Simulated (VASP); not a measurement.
# SnO2 in VASP: further runs

Runs on SnO2. Level: PBEsol. Tasks: single point.

Everything below comes from runs of VASP 6.6.1. Logs are shortened: lines on timing, memory, paths and dates and some standing lists are left out, and cuts for length are marked.

## 1. The cell of the first run

The structure is cubic, space group Fm-3m (No. 225). Conventional cell: a = 5.119 Å, b = 5.119 Å, c = 5.119 Å, α = 90.00°, β = 90.00°, γ = 90.00°. Sn (site symmetry m-3m) has 8 O at 2.22 Å within 2.9 Å. Within 2.9 Å of O (site symmetry -43m) lie 4 Sn at 2.22 Å and 6 O at 2.56 Å.

## 2. Single point, PBEsol (11.18 Å³/atom)

The input, INCAR:

```
PREC = Accurate ; ENCUT = 520
EDIFF = 1E-7 ; ISMEAR = 0
SIGMA = 0.05 ; LREAL = False
LASPH = True ; NELM = 60
ALGO = Normal ; ISIF = 2
LWAVE = False ; LCHARG = False
GGA = PS ; NBANDS = 20
```

The input, KPOINTS:

```
Automatic mesh
0
Gamma
  10 10 10
```

The input, POSCAR:

```
SnO2
1.0
    0.0000000000      2.5593905278      2.5593905278
    2.5593905278      0.0000000000      2.5593905278
    2.5593905278      2.5593905278      0.0000000000
Sn O
1 2
Direct
    0.0000000000      0.0000000000      0.0000000000
    0.2500000000      0.2500000000      0.2500000000
    0.7500000000      0.7500000000      0.7500000000
```

Potentials or basis: VASP PAW PBE potentials, release 64 (Sn_d, O).

Started as:

```bash
$ cat potpaw_PBE.64/Sn_d/POTCAR potpaw_PBE.64/O/POTCAR > POTCAR
$ mpirun -np 1 vasp_std > vasp.out
```

OUTCAR:

```text
PREC = Accurate
   ENCUT = 520
   EDIFF = 1E-7
   ISMEAR = 0
   LREAL = False
   LASPH = True
   NELM = 60
   ISIF = 2
   GGA = PS

 ion  position               nearest neighbor table
   1  0.000  0.000  0.000-   3 2.22   3 2.22   3 2.22   2 2.22   3 2.22   2 2.22   2 2.22   2 2.22

   2  0.250  0.250  0.250-   1 2.22   1 2.22   1 2.22   1 2.22
   3  0.750  0.750  0.750-   1 2.22   1 2.22   1 2.22   1 2.22

  LATTYP: Found a face centered cubic cell.
 ALAT       =     5.1187810556

  Lattice vectors:

 A1 = (   0.0000000000,   2.5593905278,   2.5593905278)
 A2 = (   2.5593905278,   0.0000000000,   2.5593905278)
 A3 = (   2.5593905278,   2.5593905278,   0.0000000000)

Analysis of symmetry for initial positions (statically):
=====================================================================
 Subroutine PRICEL returns:
 Original cell was already a primitive cell.

 Routine SETGRP: Setting up the symmetry group for a
 face centered cubic supercell.

 Subroutine GETGRP returns: Found 48 space group operations
 (whereof 48 operations were pure point group operations)
 out of a pool of 48 trial point group operations.

The static configuration has the point symmetry O_h .

Analysis of symmetry for dynamics (positions and initial velocities):
=====================================================================
 Subroutine PRICEL returns:
 Original cell was already a primitive cell.

 Routine SETGRP: Setting up the symmetry group for a
 face centered cubic supercell.

 Subroutine GETGRP returns: Found 48 space group operations
 (whereof 48 operations were pure point group operations)
 out of a pool of 48 trial point group operations.

The dynamic configuration has the point symmetry O_h .

 Subroutine INISYM returns: Found 48 space group operations
 (whereof 48 operations are pure point group operations),
 and found     1 'primitive' translations

----------------------------------------------------------------------------------------

                                     Primitive cell

  volume of cell :      33.5305

  direct lattice vectors                    reciprocal lattice vectors
     0.000000000  2.559390528  2.559390528    -0.195359010  0.195359010  0.195359010
     2.559390528  0.000000000  2.559390528     0.195359010 -0.195359010  0.195359010
     2.559390528  2.559390528  0.000000000     0.195359010  0.195359010 -0.195359010

  length of vectors
     3.619524796  3.619524796  3.619524796     0.338371731  0.338371731  0.338371731

  position of ions in fractional coordinates (direct lattice)
     0.000000000  0.000000000  0.000000000
     0.250000000  0.250000000  0.250000000
     0.750000000  0.750000000  0.750000000

  ion indices of the primitive-cell ions
   primitive index   ion index
                 1           1
                 2           2
                 3           3

----------------------------------------------------------------------------------------

 KPOINTS: Automatic mesh

Automatic generation of k-mesh.
 Grid dimensions read from file:
 generate k-points for:   10   10   10

 Generating k-lattice:

  Cartesian coordinates                     Fractional coordinates (reciprocal lattice)
    -0.019535901  0.019535901  0.019535901     0.100000000  0.000000000  0.000000000
     0.019535901 -0.019535901  0.019535901     0.000000000  0.100000000  0.000000000
     0.019535901  0.019535901 -0.019535901     0.000000000  0.000000000  0.100000000

  Length of vectors
     0.033837173  0.033837173  0.033837173

  Shift w.r.t. Gamma in fractional coordinates (k-lattice)
     0.000000000  0.000000000  0.000000000

 Subroutine IBZKPT returns following result:
 ===========================================

 Found     47 irreducible k-points:

 Following reciprocal coordinates:
            Coordinates               Weight
  0.000000  0.000000  0.000000      1.000000
  0.100000  0.000000  0.000000      8.000000
  0.200000  0.000000  0.000000      8.000000
  0.300000  0.000000  0.000000      8.000000
  0.400000  0.000000  0.000000      8.000000
  0.500000  0.000000  0.000000      4.000000
[... 16 lines left out ...]
  0.300000  0.300000  0.000000      6.000000
  0.400000  0.300000  0.000000     24.000000
 [... further k-points ...]
   k-points           NKPTS =     47   k-points in BZ     NKDIM =     47   number of bands    NBANDS=     20
   number of dos      NEDOS =    301   number of ions     NIONS =      3
   total plane-waves  NPLWV =  21952
   dimension x,y,z NGX =    28 NGY =   28 NGZ =   28
   dimension x,y,z NGXF=    56 NGYF=   56 NGZF=   56
   ions per type =               1   2
   NGX,Y,Z   is equivalent  to a cutoff of  12.86, 12.86, 12.86 a.u.
   NGXF,Y,Z  is equivalent  to a cutoff of  25.72, 25.72, 25.72 a.u.
 SYSTEM =  unknown system
   PREC   = accura    normal or accurate (medium, high low for compatibility)
   ISTART =      0    job   : 0-new  1-cont  2-samecut
   ICHARG =      2    charge: 1-file 2-atom 10-const
   ISPIN  =      1    spin polarized calculation?
   LNONCOLLINEAR =      F non collinear calculations
   LSORBIT =      F    spin-orbit coupling
   LASPH  =      T    aspherical Exc in radial PAW
   ENCUT  =  520.0 eV  38.22 Ry    6.18 a.u.   6.73  6.73  6.73*2*pi/ulx,y,z
   NELM   =     60;   NELMIN=  2; NELMDL= -5     # of ELM steps
   EDIFF  = 0.1E-06   stopping-criterion for ELM
   LREAL  =      F    real-space projection
   EDIFFG = 0.1E-05   stopping-criterion for IOM
   NSW    =      0    number of steps for IOM
   IBRION =     -1    ionic relax: 0-MD 1-quasi-New 2-CG
   NFREE  =      0    steps in history (QN), initial steepest desc. (CG)
   ISIF   =      2    stress and relaxation
   ISYM   =      2    0-nonsym 1-usesym 2-fastsym
   POTIM  = 0.5000    time-step for ionic-motion
   TEBEG  =    0.0;   TEEND  =   0.0 temperature during run
   PSTRESS=    0.0 pullay stress
   NELECT =      26.0000    total number of electrons
   NUPDOWN=      -1.0000    fix difference up-down
   EMIN   =  10.00;   EMAX   =-10.00  energy-range for DOS
   EFERMI =   0.00;   METHOD = LEGACY
   ISMEAR =     0;   SIGMA  =   0.05  broadening in eV -4-tet -1-fermi 0-gaus
   EFERMI_NEDOS =   21; number of points for ismear=-14 and -15
   IALGO  =     38    algorithm
   IMIX   =      4    mixing-type and parameters
     AMIX     =   0.40;   BMIX     =  1.00
     AMIX_MAG =   1.60;   BMIX_MAG =  1.00
  volume/ion in A,a.u.               =      11.18        75.42
  Fermi-wavevector in a.u.,A,eV,Ry     =   1.504017  2.842180 30.777289  2.262067
  Thomas-Fermi vector in A             =   2.615052
   LORBIT       =      0    0 simple, 1 ext, 2 COOP (PROOUT), +10 PAW based schemes
   GGA     = PS    functional components
   LHFCALC =     F    Hartree Fock is set to
   AEXX    =    0.0000 exact exchange contribution
   IVDW    =     0    specifies the selected vdW correction
   LEPSILON=     F    determine dielectric tensor
   LRPA    =     F    only Hartree local field effects (RPA)
 non-spin polarized calculation
 Gauss-broadening in eV      SIGMA  =   0.05
  energy-cutoff  :      520.00
  volume of cell :       33.53
 maximum number of plane-waves:       934
   NGX = 13   NGY = 13   NGZ = 13

 number of electron      25.9999985 magnetization

 Free energy of the ion-electron system (eV)
  ---------------------------------------------------
  ext. energy  EPLUGINS =         0.00000000
  ---------------------------------------------------
  free energy    TOTEN  =       -19.17035192 eV

  energy without entropy =      -19.17021739  energy(sigma->0) =      -19.17028465

 E-fermi :   7.4994     XC(G=0): -12.0333

 val. band max:        7.4497996305   @ k =  -0.3000   0.5000   0.2000
 cond. band min:       8.4143364163   @ k =   0.1000   0.0000   0.0000
 fundamental gap:      0.9645367858
 Fermi energy:         7.4994405991

 k-point     1 :       0.0000    0.0000    0.0000
  band No.  band energies     occupation
      1     -12.9906      2.00000
      2     -12.9906      2.00000
      3     -12.9906      2.00000
      4     -12.8475      2.00000
      5     -12.8475      2.00000
      6     -11.9719      2.00000
[... 12 lines left out ...]
     19      22.4436      0.00000
     20      22.4436      0.00000

 k-point     2 :       0.1000    0.0000    0.0000
  band No.  band energies     occupation
      1     -13.0287      2.00000
      2     -12.9830      2.00000
      3     -12.9830      2.00000
      4     -12.8479      2.00000
      5     -12.8479      2.00000
      6     -11.8698      2.00000
[... 12 lines left out ...]
     19      22.4676      0.00000
     20      22.4676      0.00000

 k-point     3 :       0.2000    0.0000    0.0000
  band No.  band energies     occupation
      1     -13.1396      2.00000
      2     -12.9658      2.00000
      3     -12.9658      2.00000
      4     -12.8459      2.00000
      5     -12.8459      2.00000
      6     -11.5483      2.00000
[... 12 lines left out ...]
     19      22.5317      0.00000
     20      22.6296      0.00000

 k-point     4 :       0.3000    0.0000    0.0000
  band No.  band energies     occupation
      1     -13.2825      2.00000
      2     -12.9519      2.00000
      3     -12.9519      2.00000
      4     -12.8357      2.00000
      5     -12.8357      2.00000
      6     -11.0195      2.00000
[... 12 lines left out ...]
     19      22.5867      0.00000
     20      23.3143      0.00000

 k-point     5 :       0.4000    0.0000    0.0000
  band No.  band energies     occupation
      1     -13.3963      2.00000
      2     -12.9472      2.00000
      3     -12.9472      2.00000
      4     -12.8206      2.00000
      5     -12.8206      2.00000
      6     -10.3622      2.00000
[... 12 lines left out ...]
     19      22.5516      0.00000
     20      22.9114      0.00000
[... 353 lines left out ...]
      6     -10.2282      2.00000
[... 12 lines left out ...]
     19      22.5259      0.00000
     20      26.0407      0.00000

 k-point    22 :      -0.2000    0.2000    0.0000
  band No.  band energies     occupation
      1     -13.2162      2.00000
      2     -13.0569      2.00000
      3     -12.9313      2.00000
      4     -12.8580      2.00000
      5     -12.8414      2.00000
      6     -10.8431      2.00000
[... 12 lines left out ...]
     19      22.4315      0.00000
     20      25.4135      0.00000

 k-point    23 :       0.3000    0.3000    0.0000
  band No.  band energies     occupation
      1     -13.3524      2.00000
      2     -12.8923      2.00000
      3     -12.8889      2.00000
      4     -12.8889      2.00000
      5     -12.8193      2.00000
      6     -10.9518      2.00000
[... 12 lines left out ...]
     19      23.4937      0.00000
     20      26.8057      0.00000

 k-point    24 :       0.4000    0.3000    0.0000
  band No.  band energies     occupation
      1     -13.4090      2.00000
      2     -12.9100      2.00000
      3     -12.8972      2.00000
      4     -12.8724      2.00000
      5     -12.8122      2.00000
      6     -10.5802      2.00000
[... 12 lines left out ...]
     19      23.8257      0.00000
     20      26.1403      0.00000

 [... further k-points ...]

------------------------ aborting loop because EDIFF is reached ----------------------------------------

  FORCE on cell =-STRESS in cart. coord.  units (eV):
  Direction    XX          YY          ZZ          XY          YZ          ZX
  --------------------------------------------------------------------------------------
  -------------------------------------------------------------------------------------
  Total       -0.7071128     -0.7071128     -0.7071128      0.0000000     -0.0000000     -0.0000000
  in kB      -33.7877771    -33.7877771    -33.7877771      0.0000000     -0.0000000     -0.0000000
  external PRESSURE =     -33.7877771 kB  Pullay stress =       0.0000000 kB

 VOLUME and BASIS-vectors are now :
 -----------------------------------------------------------------------------
  energy-cutoff  :      520.00
  volume of cell :       33.53
      direct lattice vectors                 reciprocal lattice vectors
     0.000000000  2.559390528  2.559390528    -0.195359010  0.195359010  0.195359010
     2.559390528  0.000000000  2.559390528     0.195359010 -0.195359010  0.195359010
     2.559390528  2.559390528  0.000000000     0.195359010  0.195359010 -0.195359010

 POSITION                                       TOTAL-FORCE (eV/Angst)
 -----------------------------------------------------------------------------------
      0.00000      0.00000      0.00000         0.000000      0.000000     -0.000000
      1.27970      1.27970      1.27970        -0.000000     -0.000000     -0.000000
      3.83909      3.83909      3.83909         0.000000      0.000000      0.000000
 -----------------------------------------------------------------------------------
    total drift:                               -0.000000     -0.000000      0.000000

  FREE ENERGIE OF THE ION-ELECTRON SYSTEM (eV)
  ---------------------------------------------------
  free  energy   TOTEN  =       -19.1703519165 eV

  energy  without entropy=      -19.1702173893  energy(sigma->0) =      -19.17028465
```

It took 26 s on 1 thread of Intel Xeon Platinum 8559C (Emerald Rapids), shared host; peak memory 0.17 GiB.

Results:

```yaml
Free_energy: -19.1704 eV
Pressure: -3.4 GPa
Band_gap_on_the_k_mesh: zero (bands 13 and 14 overlap by 0.09 eV)
```

Caveat: the cell stands under tension; semilocal functionals underestimate gaps, and a narrow one can read as zero; the PAW data sets were made with another functional, which shifts forces and pressure a little; spin-orbit coupling is left out, which moves the levels of the heavy elements.

(Part 1 of 3 ends here.)

The gap in the log of VASP goes by the Fermi energy; the results here count the filled bands.